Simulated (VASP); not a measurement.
# MnRuN2 (Pmmm) in VASP: single point with PBE

Aim: the single point of MnRuN2 with PBE.

Everything below comes from runs of VASP 6.6.1. Logs are shortened: lines on timing, memory, paths and dates and some standing lists are left out, and cuts for length are marked.

## (1) The cell of the first run

The structure is orthorhombic, space group Pmmm (No. 47). The conventional cell has a = 2.652 Å, b = 2.715 Å, c = 5.286 Å, α = 90.00°, β = 90.00°, γ = 90.00°. Within 2.8 Å of Mn (site symmetry mmm) lie 4 N at 1.95 Å and 4 Mn at 2.65 to 2.71 Å. Ru (site symmetry mmm) has 8 N at 2.25 Å and 4 Ru at 2.65 to 2.71 Å and 4 Mn at 2.97 Å within 3.0 Å. Within 2.9 Å of N (site symmetry mm2) lie 2 Mn at 1.95 Å and 4 Ru at 2.25 Å and 6 N at 2.42 to 2.87 Å.

The cell was generated, and may not be a known phase.

## (2) Single point, PBE, collinear spin, ferromagnetic start

The input, INCAR:

```
SYSTEM = MnRuN2
  PREC = Accurate
  ENCUT = 600
  EDIFF = 1E-6
  ISMEAR = 0
  SIGMA = 0.15
  LREAL = .FALSE.
  LASPH = .TRUE.
  NELM = 200
  ALGO = Normal
  ISIF = 2
  LWAVE = .FALSE.
  LCHARG = .FALSE.
  ISPIN = 2
  MAGMOM = 4 1 0 0
  LORBIT = 11
  LMAXMIX = 4
  GGA = PE
  NBANDS = 30
  GGA_COMPAT = .FALSE.
```

The input, KPOINTS:

```
regular mesh
0
G
  5 4 3
  0 0 0
```

The input, POSCAR:

```
MnRuN2
1.0
    2.6517279845      0.0000000000      0.0000000000
    0.0000000000      2.7148633365      0.0000000000
    0.0000000000      0.0000000000      5.2858207143
Mn Ru N
1 1 2
Direct
    0.0000000000      0.0000000000      0.5000000000
    0.0000000000      0.5000000000      0.0000000000
    0.5000000000      0.0000000000      0.7710537451
    0.5000000000      0.0000000000      0.2289462549
```

Potentials or basis: VASP PAW PBE potentials, release 64 (Mn_pv, Ru_pv, N).

Run with:

```
$ cat potpaw_PBE.64/Mn_pv/POTCAR potpaw_PBE.64/Ru_pv/POTCAR potpaw_PBE.64/N/POTCAR > POTCAR
$ mpirun -np 1 vasp_std > vasp.out
```

OUTCAR:

```text
SYSTEM = MnRuN2
   PREC = Accurate
   ENCUT = 600
   EDIFF = 1E-6
   ISMEAR = 0
   LREAL = .FALSE.
   LASPH = .TRUE.
   NELM = 200
   ISIF = 2
   ISPIN = 2
   LORBIT = 11
   GGA = PE

 ion  position               nearest neighbor table
   1  0.000  0.000  0.500-   3 1.95   4 1.95   3 1.95   4 1.95   2 2.97   2 2.97   2 2.97   2 2.97

   2  0.000  0.500  0.000-   3 2.25   4 2.25   3 2.25   4 2.25   3 2.25   4 2.25   3 2.25   4 2.25
                             1 2.97   1 2.97   1 2.97   1 2.97
   3  0.500  0.000  0.771-   1 1.95   1 1.95   2 2.25   2 2.25   2 2.25   2 2.25
   4  0.500  0.000  0.229-   1 1.95   1 1.95   2 2.25   2 2.25   2 2.25   2 2.25

  LATTYP: Found a simple orthorhombic cell.
 ALAT       =     2.6517279845
 B/A-ratio  =     1.0238091359
 C/A-ratio  =     1.9933495235

  Lattice vectors:

 A1 = (   2.6517279845,   0.0000000000,   0.0000000000)
 A2 = (   0.0000000000,   2.7148633365,   0.0000000000)
 A3 = (   0.0000000000,   0.0000000000,   5.2858207143)

Analysis of symmetry for initial positions (statically):
=====================================================================
 Subroutine PRICEL returns:
 Original cell was already a primitive cell.

 Routine SETGRP: Setting up the symmetry group for a
 simple orthorhombic supercell.

 Subroutine GETGRP returns: Found  8 space group operations
 (whereof  8 operations were pure point group operations)
 out of a pool of  8 trial point group operations.

The static configuration has the point symmetry D_2h.

Analysis of symmetry for dynamics (positions and initial velocities):
=====================================================================
 Subroutine PRICEL returns:
 Original cell was already a primitive cell.

 Routine SETGRP: Setting up the symmetry group for a
 simple orthorhombic supercell.

 Subroutine GETGRP returns: Found  8 space group operations
 (whereof  8 operations were pure point group operations)
 out of a pool of  8 trial point group operations.

The dynamic configuration has the point symmetry D_2h.

Analysis of structural, dynamic, and magnetic symmetry:
=====================================================================
 Subroutine PRICEL returns:
 Original cell was already a primitive cell.

 Routine SETGRP: Setting up the symmetry group for a
 simple orthorhombic supercell.

 Subroutine GETGRP returns: Found  8 space group operations
 (whereof  8 operations were pure point group operations)
 out of a pool of  8 trial point group operations.

The overall configuration has the point symmetry D_2h.

 Subroutine INISYM returns: Found  8 space group operations
 (whereof  8 operations are pure point group operations),
 and found     1 'primitive' translations

----------------------------------------------------------------------------------------

                                     Primitive cell

  volume of cell :      38.0530

  direct lattice vectors                    reciprocal lattice vectors
     2.651727984  0.000000000  0.000000000     0.377112587  0.000000000  0.000000000
     0.000000000  2.714863337  0.000000000     0.000000000  0.368342666  0.000000000
     0.000000000  0.000000000  5.285820714     0.000000000  0.000000000  0.189185380

  length of vectors
     2.651727984  2.714863337  5.285820714     0.377112587  0.368342666  0.189185380

  position of ions in fractional coordinates (direct lattice)
     0.000000000  0.000000000  0.500000000
     0.000000000  0.500000000  0.000000000
     0.500000000  0.000000000  0.771053745
     0.500000000  0.000000000  0.228946255

  ion indices of the primitive-cell ions
   primitive index   ion index
                 1           1
                 2           2
                 3           3
                 4           4

----------------------------------------------------------------------------------------

 KPOINTS: regular mesh

Automatic generation of k-mesh.
 Grid dimensions read from file:
 generate k-points for:    5    4    3

 Generating k-lattice:

  Cartesian coordinates                     Fractional coordinates (reciprocal lattice)
     0.075422517  0.000000000  0.000000000     0.200000000  0.000000000  0.000000000
     0.000000000  0.092085667  0.000000000     0.000000000  0.250000000  0.000000000
     0.000000000  0.000000000  0.063061793     0.000000000  0.000000000  0.333333333

  Length of vectors
     0.075422517  0.092085667  0.063061793

  Shift w.r.t. Gamma in fractional coordinates (k-lattice)
     0.000000000  0.000000000  0.000000000

 Subroutine IBZKPT returns following result:
 ===========================================

 Found     18 irreducible k-points:

 Following reciprocal coordinates:
            Coordinates               Weight
  0.000000  0.000000  0.000000      1.000000
  0.200000  0.000000  0.000000      2.000000
  0.400000  0.000000  0.000000      2.000000
  0.000000  0.250000  0.000000      2.000000
  0.200000  0.250000  0.000000      4.000000
  0.400000  0.250000  0.000000      4.000000
[... 10 lines left out ...]
  0.200000  0.500000  0.333333      4.000000
  0.400000  0.500000  0.333333      4.000000
   k-points           NKPTS =     18   k-points in BZ     NKDIM =     18   number of bands    NBANDS=     30
   number of dos      NEDOS =    301   number of ions     NIONS =      4
   total plane-waves  NPLWV =  24192
   dimension x,y,z NGX =    24 NGY =   24 NGZ =   42
   dimension x,y,z NGXF=    48 NGYF=   48 NGZF=   84
   ions per type =               1   1   2
   NGX,Y,Z   is equivalent  to a cutoff of  15.05, 14.70, 13.21 a.u.
   NGXF,Y,Z  is equivalent  to a cutoff of  30.09, 29.39, 26.42 a.u.
 SYSTEM =  MnRuN2
   PREC   = accura    normal or accurate (medium, high low for compatibility)
   ISTART =      0    job   : 0-new  1-cont  2-samecut
   ICHARG =      2    charge: 1-file 2-atom 10-const
   ISPIN  =      2    spin polarized calculation?
   LNONCOLLINEAR =      F non collinear calculations
   LSORBIT =      F    spin-orbit coupling
   LASPH  =      T    aspherical Exc in radial PAW
   ENCUT  =  600.0 eV  44.10 Ry    6.64 a.u.   5.30  5.42 10.56*2*pi/ulx,y,z
   NELM   =    200;   NELMIN=  2; NELMDL= -5     # of ELM steps
   EDIFF  = 0.1E-05   stopping-criterion for ELM
   LREAL  =      F    real-space projection
   EDIFFG = 0.1E-04   stopping-criterion for IOM
   NSW    =      0    number of steps for IOM
   IBRION =     -1    ionic relax: 0-MD 1-quasi-New 2-CG
   NFREE  =      0    steps in history (QN), initial steepest desc. (CG)
   ISIF   =      2    stress and relaxation
   ISYM   =      2    0-nonsym 1-usesym 2-fastsym
   POTIM  = 0.5000    time-step for ionic-motion
   TEBEG  =    0.0;   TEEND  =   0.0 temperature during run
   PSTRESS=    0.0 pullay stress
   NELECT =      37.0000    total number of electrons
   NUPDOWN=      -1.0000    fix difference up-down
   EMIN   =  10.00;   EMAX   =-10.00  energy-range for DOS
   EFERMI =   0.00;   METHOD = LEGACY
   ISMEAR =     0;   SIGMA  =   0.15  broadening in eV -4-tet -1-fermi 0-gaus
   EFERMI_NEDOS =   21; number of points for ismear=-14 and -15
   IALGO  =     38    algorithm
   IMIX   =      4    mixing-type and parameters
     AMIX     =   0.40;   BMIX     =  1.00
     AMIX_MAG =   1.60;   BMIX_MAG =  1.00
  volume/ion in A,a.u.               =       9.51        64.20
  Fermi-wavevector in a.u.,A,eV,Ry     =   1.621856  3.064863 35.788993  2.630417
  Thomas-Fermi vector in A             =   2.715564
   LORBIT       =     11    0 simple, 1 ext, 2 COOP (PROOUT), +10 PAW based schemes
   GGA     = PE    functional components
   LHFCALC =     F    Hartree Fock is set to
   AEXX    =    0.0000 exact exchange contribution
   IVDW    =     0    specifies the selected vdW correction
   LEPSILON=     F    determine dielectric tensor
   LRPA    =     F    only Hartree local field effects (RPA)
 spin polarized calculation
 Gauss-broadening in eV      SIGMA  =   0.15
  energy-cutoff  :      600.00
  volume of cell :       38.05
 maximum number of plane-waves:      1291
 NGX is ok and might be reduce to    24
   NGX = 11   NGY = 11   NGZ = 21

 number of electron      37.0000008 magnetization       2.4942720

 Free energy of the ion-electron system (eV)
  ---------------------------------------------------
  ext. energy  EPLUGINS =         0.00000000
  ---------------------------------------------------
  free energy    TOTEN  =       -32.72928431 eV

  energy without entropy =      -32.69684319  energy(sigma->0) =      -32.71306375

 E-fermi :  10.6351     XC(G=0): -13.4791

 val. band max:       10.5446896577   @ k =   0.0000   0.0000   0.3333
 cond. band min:      10.6546403933   @ k =   0.4000   0.0000   0.0000
 fundamental gap:      0.1099507356
 Fermi energy:        10.6350573624

 spin component 1

 k-point     1 :       0.0000    0.0000    0.0000
  band No.  band energies     occupation
      1     -39.0876      1.00000
      2     -39.0124      1.00000
      3     -38.6232      1.00000
      4     -33.2997      1.00000
      5     -33.2556      1.00000
      6     -33.2308      1.00000
[... 22 lines left out ...]
     29      23.6883      0.00000
     30      26.5828      0.00000

 k-point     2 :       0.2000    0.0000    0.0000
  band No.  band energies     occupation
      1     -39.0906      1.00000
      2     -39.0762      1.00000
      3     -38.6170      1.00000
      4     -33.4863      1.00000
      5     -33.2720      1.00000
      6     -33.2092      1.00000
[... 22 lines left out ...]
     29      23.9805      0.00000
     30      25.8000      0.00000

 k-point     3 :       0.4000    0.0000    0.0000
  band No.  band energies     occupation
      1     -39.2157      1.00000
      2     -39.0577      1.00000
      3     -38.6068      1.00000
      4     -33.8468      1.00000
      5     -33.2266      1.00000
      6     -33.1740      1.00000
[... 461 lines left out ...]
      6     -33.2090      1.00000
[... 22 lines left out ...]
     29      23.3478      0.00000
     30      24.5602      0.00000

 k-point    18 :       0.4000    0.5000    0.3333
  band No.  band energies     occupation
      1     -39.1987      1.00000
      2     -39.0420      1.00000
      3     -38.7571      1.00000
      4     -33.7692      1.00000
      5     -33.6741      1.00000
      6     -33.1682      1.00000
[... 22 lines left out ...]
     29      21.9065      0.00000
     30      23.7940      0.00000
 Fermi energy:        10.6350573624

 spin component 2

 k-point     1 :       0.0000    0.0000    0.0000
  band No.  band energies     occupation
      1     -36.5933      1.00000
      2     -36.3419      1.00000
      3     -35.9426      1.00000
      4     -33.2891      1.00000
      5     -33.2462      1.00000
      6     -33.2199      1.00000
[... 22 lines left out ...]
     29      23.7731      0.00000
     30      27.0657      0.00000

 k-point     2 :       0.2000    0.0000    0.0000
  band No.  band energies     occupation
      1     -36.5797      1.00000
      2     -36.4295      1.00000
      3     -35.9357      1.00000
      4     -33.5197      1.00000
      5     -33.2184      1.00000
      6     -33.1983      1.00000
[... 22 lines left out ...]
     29      24.4511      0.00000
     30      25.8878      0.00000

 k-point     3 :       0.4000    0.0000    0.0000
  band No.  band energies     occupation
      1     -36.5694      1.00000
      2     -36.5574      1.00000
      3     -35.9244      1.00000
      4     -33.8802      1.00000
      5     -33.1730      1.00000
      6     -33.1632      1.00000
[... 484 lines left out ...]
     29      23.6782      0.00000
     30      25.3838      0.00000

 k-point    18 :       0.4000    0.5000    0.3333
  band No.  band energies     occupation
      1     -36.5498      1.00000
      2     -36.5394      1.00000
      3     -36.0921      1.00000
      4     -33.8032      1.00000
      5     -33.6631      1.00000
      6     -33.1155      1.00000
[... 22 lines left out ...]
     29      22.4443      0.00000
     30      24.0721      0.00000

------------------------ aborting loop because EDIFF is reached ----------------------------------------

  FORCE on cell =-STRESS in cart. coord.  units (eV):
  Direction    XX          YY          ZZ          XY          YZ          ZX
  --------------------------------------------------------------------------------------
  -------------------------------------------------------------------------------------
  Total        0.0998692     -0.1738471      0.0293147     -0.0000000      0.0000000      0.0000000
  in kB        4.2048715     -7.3196218      1.2342603     -0.0000000      0.0000000      0.0000000
  external PRESSURE =      -0.6268300 kB  Pullay stress =       0.0000000 kB

 VOLUME and BASIS-vectors are now :
 -----------------------------------------------------------------------------
  energy-cutoff  :      600.00
  volume of cell :       38.05
      direct lattice vectors                 reciprocal lattice vectors
     2.651727984  0.000000000  0.000000000     0.377112587  0.000000000  0.000000000
     0.000000000  2.714863337  0.000000000     0.000000000  0.368342666  0.000000000
     0.000000000  0.000000000  5.285820714     0.000000000  0.000000000  0.189185380

 POSITION                                       TOTAL-FORCE (eV/Angst)
 -----------------------------------------------------------------------------------
      0.00000      0.00000      2.64291         0.000000      0.000000      0.000000
      0.00000      1.35743      0.00000         0.000000      0.000000      0.000000
      1.32586      0.00000      4.07565         0.000000     -0.000000      0.065457
      1.32586      0.00000      1.21017         0.000000     -0.000000     -0.065457
 -----------------------------------------------------------------------------------
    total drift:                                0.000000      0.000000      0.000000

  FREE ENERGIE OF THE ION-ELECTRON SYSTEM (eV)
  ---------------------------------------------------
  free  energy   TOTEN  =       -32.7292843137 eV

  energy  without entropy=      -32.6968431904  energy(sigma->0) =      -32.71306375

 total charge

# of ion       s       p       d       tot
------------------------------------------
    1        0.334   6.360   5.158  11.852
    2        0.292   6.279   5.920  12.490
    3        1.270   2.359   0.000   3.629
    4        1.270   2.359   0.000   3.629
--------------------------------------------------
tot          3.166  17.356  11.078  31.600

 magnetization (x)

# of ion       s       p       d       tot
------------------------------------------
    1        0.018   0.016   2.396   2.430
    2        0.005  -0.003   0.014   0.016
    3        0.001  -0.006   0.000  -0.006
    4        0.001  -0.006   0.000  -0.006
--------------------------------------------------
tot          0.024   0.000   2.410   2.434
```

It took 58 s on 1 thread of Intel Xeon 8481C, shared host; peak memory 0.2 GiB.

Results:

```
Free energy                                           : -32.7293 eV
Pressure                                              : -0.1 GPa
Largest force                                         : 0.065 eV/Å
Net moment                                            : 2.49 μB per cell
Site moments                                          : Mn +2.43; Ru +0.02; N -0.01 μB
Valence electrons inside the program's atomic spheres : Mn 11.85; Ru 12.49; N 3.63
```

Forces in eV/Å, atoms in the order of the input:
```
Mn   0.000  0.000  0.000
Ru   0.000  0.000  0.000
N    0.000  0.000  0.065
N    0.000  0.000 -0.065
```

Stress tensor (GPa, compression positive):
```
 0.42  0.00  0.00
 0.00 -0.73  0.00
 0.00  0.00  0.12
```

Caveat: the k points lie up to 0.58 Å⁻¹ apart; an empty level that is flat over the whole mesh can mark a ghost state of the potentials, or a narrow d or f band; a cell with one magnetic atom can't hold antiferromagnetic order, which such compounds often take.
